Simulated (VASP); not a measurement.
# VIO (P1) in VASP: single point with PBE+U

Aim: the single point of VIO with PBE+U.

Everything below comes from runs of VASP 6.6.1. Logs are shortened: lines on timing, memory, paths and dates and some standing lists are left out, and cuts for length are marked.

### 1 The cell of the first run

The typed cell holds 6 atoms: a = 3.896 Å, b = 3.955 Å, c = 7.432 Å, α = 91.10°, β = 90.28°, γ = 90.29°.

### 2 Single point, PBE+U, collinear spin, antiferromagnetic start

Contents of INCAR:

```
  PREC = Accurate
  ENCUT = 520
  EDIFF = 1E-6
  ISMEAR = 1
  SIGMA = 0.0826
  LREAL = F
  LASPH = T
  NELM = 150
  ALGO = Normal
  ISIF = 2
  LWAVE = F
  LCHARG = F
  ISPIN = 2
  MAGMOM = 2 -2 0 0 0 0
  LORBIT = 11
  LMAXMIX = 4
  LDAU = T
  LDAUTYPE = 2
  LDAUL = 2 -1 -1
  LDAUU = 1.17 0 0
  LDAUJ = 0 0 0
  LDAUPRINT = 1
  GGA = PE
  NBANDS = 39
```

Contents of KPOINTS:

```
Automatic mesh
0
Gamma
  5 5 3
  0.5 0 0
```

Contents of POSCAR:

```
VIO
1.0
    3.8956550000     -0.0099550000     -0.0095130000
   -0.0099550000      3.9552860000     -0.0379660000
   -0.0180440000     -0.0720090000      7.4314550000
V O I
2 2 2
Direct
    0.9467800000      0.4773270000      0.1360120000
    0.5258550000      0.9671860000      0.8335160000
    0.9637710000      0.9937270000      0.9942450000
    0.5465920000      0.5341640000      0.0245500000
    0.9582710000      0.4738540000      0.6475750000
    0.4711940000      0.9950970000      0.3620090000
```

Potentials or basis: VASP PAW PBE potentials, release 64 (V_sv, O, I).

Command:

```
cat potpaw_PBE.64/V_sv/POTCAR potpaw_PBE.64/O/POTCAR potpaw_PBE.64/I/POTCAR > POTCAR
mpirun -np 1 vasp_std > vasp.out
```

OUTCAR:

```text
PREC = Accurate
   ENCUT = 520
   EDIFF = 1E-6
   ISMEAR = 1
   LREAL = F
   LASPH = T
   NELM = 150
   ISIF = 2
   ISPIN = 2
   LORBIT = 11
   GGA = PE

 ion  position               nearest neighbor table
   1  0.947  0.477  0.136-   4 1.78   3 2.17   3 2.32   6 3.16   6 3.22
   2  0.526  0.967  0.834-   3 2.08   4 2.25   5 2.92   5 2.98   5 3.23
   3  0.964  0.994  0.994-   2 2.08   1 2.17   1 2.32
   4  0.547  0.534  0.025-   1 1.78   2 2.25
   5  0.958  0.474  0.648-   2 2.92   2 2.98   2 3.23   6 3.39   6 3.47   6 3.54
   6  0.471  0.995  0.362-   1 3.16   1 3.22   5 3.39   5 3.47   5 3.54

  LATTYP: Found a triclinic cell.
 ALAT       =     5.5377391998
 B/A-ratio  =     0.7034782958
 C/A-ratio  =     1.5323860518
 COS(alpha) =     0.0018898839
 COS(beta)  =     0.3463299480
 COS(gamma) =     0.6998722130

  Lattice vectors:

 A1 = (   3.8857000000,   3.9453310000,  -0.0474790000)
 A2 = (   3.8956550000,  -0.0099550000,  -0.0095130000)
 A3 = (   0.0080890000,   4.0272950000,  -7.4694210000)

Analysis of symmetry for initial positions (statically):
=====================================================================
 Subroutine PRICEL returns:
 Original cell was already a primitive cell.

 Routine SETGRP: Setting up the symmetry group for a
 triclinic supercell.

 Subroutine GETGRP returns: Found  1 space group operations
 (whereof  1 operations were pure point group operations)
 out of a pool of  2 trial point group operations.

The static configuration has the point symmetry C_1 .

Analysis of symmetry for dynamics (positions and initial velocities):
=====================================================================
 Subroutine PRICEL returns:
 Original cell was already a primitive cell.

 Routine SETGRP: Setting up the symmetry group for a
 triclinic supercell.

 Subroutine GETGRP returns: Found  1 space group operations
 (whereof  1 operations were pure point group operations)
 out of a pool of  2 trial point group operations.

The dynamic configuration has the point symmetry C_1 .

Analysis of structural, dynamic, and magnetic symmetry:
=====================================================================
 Subroutine PRICEL returns:
 Original cell was already a primitive cell.

 Routine SETGRP: Setting up the symmetry group for a
 triclinic supercell.

 Subroutine GETGRP returns: Found  1 space group operations
 (whereof  1 operations were pure point group operations)
 out of a pool of  2 trial point group operations.

The overall configuration has the point symmetry C_1 .

 Subroutine INISYM returns: Found  1 space group operations
 (whereof  1 operations are pure point group operations),
 and found     1 'primitive' translations

----------------------------------------------------------------------------------------

                                     Primitive cell

[... 158 lines left out ...]
 -0.0150 -0.0122  0.0082  0.1510  0.0743
 -0.0232 -0.0237 -0.0249  0.0743  0.1567

 occupancies and eigenvectors

  o =  0.0435  v =  0.0000  0.0000  0.0000  0.0000  0.0000  0.3040 -0.0435 -0.8153  0.3426 -0.3514      0.0000  0.0000  0.0000  0.0000  0.0000  0.0000  0.0000  0.0000  0.0000  0.0000
  o =  0.0724  v =  0.0000  0.0000  0.0000  0.0000  0.0000  0.8048  0.1062 -0.0463 -0.2978  0.5002      0.0000  0.0000  0.0000  0.0000  0.0000  0.0000  0.0000  0.0000  0.0000  0.0000
  o =  0.0964  v =  0.0000  0.0000  0.0000  0.0000  0.0000  0.4048 -0.6913  0.4352  0.2890 -0.2921      0.0000  0.0000  0.0000  0.0000  0.0000  0.0000  0.0000  0.0000  0.0000  0.0000
  o =  0.1083  v =  0.0000  0.0000  0.0000  0.0000  0.0000 -0.2503 -0.6856 -0.3674 -0.5442  0.1902      0.0000  0.0000  0.0000  0.0000  0.0000  0.0000  0.0000  0.0000  0.0000  0.0000
  o =  0.1539  v = -0.2468  0.9193 -0.1419  0.0011  0.2718  0.0000  0.0000  0.0000  0.0000  0.0000      0.0000  0.0000  0.0000  0.0000  0.0000  0.0000  0.0000  0.0000  0.0000  0.0000
  o =  0.1889  v = -0.3624 -0.3038 -0.3564 -0.6200  0.5148  0.0000  0.0000  0.0000  0.0000  0.0000      0.0000  0.0000  0.0000  0.0000  0.0000  0.0000  0.0000  0.0000  0.0000  0.0000
  o =  0.2398  v =  0.0000  0.0000  0.0000  0.0000  0.0000 -0.1828 -0.1970 -0.0934  0.6436  0.7105      0.0000  0.0000  0.0000  0.0000  0.0000  0.0000  0.0000  0.0000  0.0000  0.0000
  o =  0.3135  v = -0.0587 -0.2115  0.0796  0.6741  0.7008  0.0000  0.0000  0.0000  0.0000  0.0000      0.0000  0.0000  0.0000  0.0000  0.0000  0.0000  0.0000  0.0000  0.0000  0.0000
  o =  0.8483  v = -0.8859 -0.1252  0.0354  0.2572 -0.3634  0.0000  0.0000  0.0000  0.0000  0.0000      0.0000  0.0000  0.0000  0.0000  0.0000  0.0000  0.0000  0.0000  0.0000  0.0000
  o =  0.8825  v =  0.1394 -0.0473 -0.9194  0.3084 -0.1948  0.0000  0.0000  0.0000  0.0000  0.0000      0.0000  0.0000  0.0000  0.0000  0.0000  0.0000  0.0000  0.0000  0.0000  0.0000

atom =   2  type =  1  l = 2

 onsite density matrix

spin component  1

  0.0621 -0.0237 -0.0007  0.0107  0.0062
 -0.0237  0.1080 -0.0113 -0.0002  0.0248
 -0.0007 -0.0113  0.0402  0.0102 -0.0142
  0.0107 -0.0002  0.0102  0.1229  0.0301
  0.0062  0.0248 -0.0142  0.0301  0.0994

spin component  2

  0.8073  0.1806  0.0152 -0.0175 -0.1338
  0.1806  0.2583  0.0233 -0.0077 -0.0346
  0.0152  0.0233  0.8247 -0.1491  0.1290
 -0.0175 -0.0077 -0.1491  0.2889 -0.0074
 -0.1338 -0.0346  0.1290 -0.0074  0.2446

 occupancies and eigenvectors

  o =  0.0330  v = -0.1271 -0.1008 -0.9351  0.2017 -0.2419  0.0000  0.0000  0.0000  0.0000  0.0000      0.0000  0.0000  0.0000  0.0000  0.0000  0.0000  0.0000  0.0000  0.0000  0.0000
  o =  0.0471  v =  0.8225  0.4475 -0.0647  0.0301 -0.3436  0.0000  0.0000  0.0000  0.0000  0.0000      0.0000  0.0000  0.0000  0.0000  0.0000  0.0000  0.0000  0.0000  0.0000  0.0000
  o =  0.0771  v =  0.4301 -0.3023 -0.2939 -0.4626  0.6506  0.0000  0.0000  0.0000  0.0000  0.0000      0.0000  0.0000  0.0000  0.0000  0.0000  0.0000  0.0000  0.0000  0.0000  0.0000
  o =  0.1262  v = -0.3484  0.7516 -0.1790 -0.5136  0.1336  0.0000  0.0000  0.0000  0.0000  0.0000      0.0000  0.0000  0.0000  0.0000  0.0000  0.0000  0.0000  0.0000  0.0000  0.0000
  o =  0.1493  v =  0.0301  0.3650 -0.0538  0.6933  0.6183  0.0000  0.0000  0.0000  0.0000  0.0000      0.0000  0.0000  0.0000  0.0000  0.0000  0.0000  0.0000  0.0000  0.0000  0.0000
  o =  0.1832  v =  0.0000  0.0000  0.0000  0.0000  0.0000  0.1917  0.0118 -0.2478 -0.2531  0.9152      0.0000  0.0000  0.0000  0.0000  0.0000  0.0000  0.0000  0.0000  0.0000  0.0000
  o =  0.2036  v =  0.0000  0.0000  0.0000  0.0000  0.0000  0.2818 -0.9570  0.0449  0.0478 -0.0213      0.0000  0.0000  0.0000  0.0000  0.0000  0.0000  0.0000  0.0000  0.0000  0.0000
  o =  0.2568  v =  0.0000  0.0000  0.0000  0.0000  0.0000  0.0725  0.0698  0.1749  0.9355  0.2900      0.0000  0.0000  0.0000  0.0000  0.0000  0.0000  0.0000  0.0000  0.0000  0.0000
  o =  0.8878  v =  0.0000  0.0000  0.0000  0.0000  0.0000  0.4401  0.1565  0.8512 -0.2276  0.0733      0.0000  0.0000  0.0000  0.0000  0.0000  0.0000  0.0000  0.0000  0.0000  0.0000
  o =  0.8923  v =  0.0000  0.0000  0.0000  0.0000  0.0000 -0.8275 -0.2338  0.4259 -0.0815  0.2691      0.0000  0.0000  0.0000  0.0000  0.0000  0.0000  0.0000  0.0000  0.0000  0.0000

 number of electron      52.0000003 magnetization      -0.0736695

 Free energy of the ion-electron system (eV)
  ---------------------------------------------------
  ext. energy  EPLUGINS =         0.00000000
  ---------------------------------------------------
  free energy    TOTEN  =       -33.89450789 eV

  energy without entropy =      -33.89491907  energy(sigma->0) =      -33.89464495

 E-fermi :   6.3802     XC(G=0): -10.3053

 val. band max:        6.3768169700   @ k =   0.1000   0.4000  -0.0000
 cond. band min:       6.3859875420   @ k =   0.5000   0.2000  -0.0000
 fundamental gap:      0.0091705720
 Fermi energy:         6.3801700703

 spin component 1

 k-point     1 :       0.1000    0.0000   -0.0000
  band No.  band energies     occupation
      1     -59.2616      1.00000
      2     -57.5418      1.00000
      3     -33.1948      1.00000
      4     -33.1270      1.00000
      5     -32.9749      1.00000
      6     -31.6701      1.00000
[... 1961 lines left out ...]
     37      12.6542      0.00000
     38      13.3718      0.00000

 [... further k-points ...]

 [bands above 38 left out]

------------------------ aborting loop because EDIFF is reached ----------------------------------------

  FORCE on cell =-STRESS in cart. coord.  units (eV):
  Direction    XX          YY          ZZ          XY          YZ          ZX
  --------------------------------------------------------------------------------------
  -------------------------------------------------------------------------------------
  Total       -3.9859798     -4.8307413      0.2563755      0.5187149      1.1843684      0.8089697
  in kB      -55.7775279    -67.5986380      3.5875721      7.2586003     16.5733756     11.3202601
  external PRESSURE =     -39.9295313 kB  Pullay stress =       0.0000000 kB

 VOLUME and BASIS-vectors are now :
 -----------------------------------------------------------------------------
  energy-cutoff  :      520.00
  volume of cell :      114.49
      direct lattice vectors                 reciprocal lattice vectors
     3.895655000 -0.009955000 -0.009513000     0.256699446  0.000652126  0.000629600
    -0.009955000  3.955286000 -0.037966000     0.000652126  0.252851392  0.002451652
    -0.018044000 -0.072009000  7.431455000     0.000331932  0.001292608  0.134576482

 POSITION                                       TOTAL-FORCE (eV/Angst)
 -----------------------------------------------------------------------------------
      3.68112      1.86875      0.98364         1.063923      0.134027     -1.060052
      2.02388      3.76024      6.15251         0.914938     -0.376837      3.062037
      3.72669      3.84929      7.34179         0.740185      0.482965     -0.542445
      2.12357      2.10556      0.15696        -2.322995     -0.420168     -1.456029
      3.71669      1.81806      4.78532        -0.104534      0.298419      0.650066
      1.81917      3.90513      2.64799        -0.291518     -0.118407     -0.653577
 -----------------------------------------------------------------------------------
    total drift:                                0.000937     -0.000293      0.000289

  FREE ENERGIE OF THE ION-ELECTRON SYSTEM (eV)
  ---------------------------------------------------
  free  energy   TOTEN  =       -33.8945078938 eV

  energy  without entropy=      -33.8949190664  energy(sigma->0) =      -33.89464495

 total charge

# of ion       s       p       d       tot
------------------------------------------
    1        2.195   6.127   2.924  11.246
    2        2.155   6.082   2.838  11.075
    3        1.567   3.353   0.000   4.920
    4        1.577   3.398   0.000   4.975
    5        1.527   2.760   0.036   4.323
    6        1.524   2.769   0.026   4.319
--------------------------------------------------
tot         10.545  24.490   5.824  40.858

 magnetization (x)

# of ion       s       p       d       tot
------------------------------------------
    1        0.021   0.010   1.822   1.853
    2       -0.015  -0.012  -1.985  -2.012
    3        0.001   0.046   0.000   0.047
    4       -0.000  -0.013   0.000  -0.013
    5       -0.002   0.052  -0.003   0.047
    6        0.002  -0.006   0.001  -0.003
--------------------------------------------------
tot          0.007   0.076  -0.165  -0.082
```

Wall time 15 min (1 thread of Intel Xeon Platinum 8259CL at 2.50GHz (Skylake/Cascade Lake), shared host); peak memory 0.42 GiB.

Results:

```yaml
Free_energy: -33.8945 eV
Pressure: -4.0 GPa
Largest_force: 3.218 eV/Å
Net_moment: -0.07 μB per cell
Site_moments: V +1.85, -2.01; O +0.05, -0.01; I +0.05, -0.00 μB
Valence_electrons_inside_the_program's_atomic_spheres: V 11.25, 11.07; O 4.92, 4.97; I 4.32
```

Forces in eV/Å, atoms in the order of the input:
```
V    1.064  0.134 -1.060
V    0.915 -0.377  3.062
O    0.740  0.483 -0.542
O   -2.323 -0.420 -1.456
I   -0.105  0.298  0.650
I   -0.292 -0.118 -0.654
```

Eigenvalues of the final occupation matrices:
| site | spin | trace | eigenvalues |
| --- | --- | --- | --- |
| site 1 d | 1 | 2.39 | 0.15 0.19 0.31 0.85 0.88 |
| site 1 d | 2 | 0.56 | 0.04 0.07 0.10 0.11 0.24 |
| site 2 d | 1 | 0.43 | 0.03 0.05 0.08 0.13 0.15 |
| site 2 d | 2 | 2.42 | 0.18 0.20 0.26 0.89 0.89 |

Caveat: the stress differs along the axes, from -7 to 0 GPa; spin-orbit coupling is left out, which moves the levels of the heavy elements; forces of over 1 eV/Å act on the atoms, so gaps and moduli don't describe the material at rest.
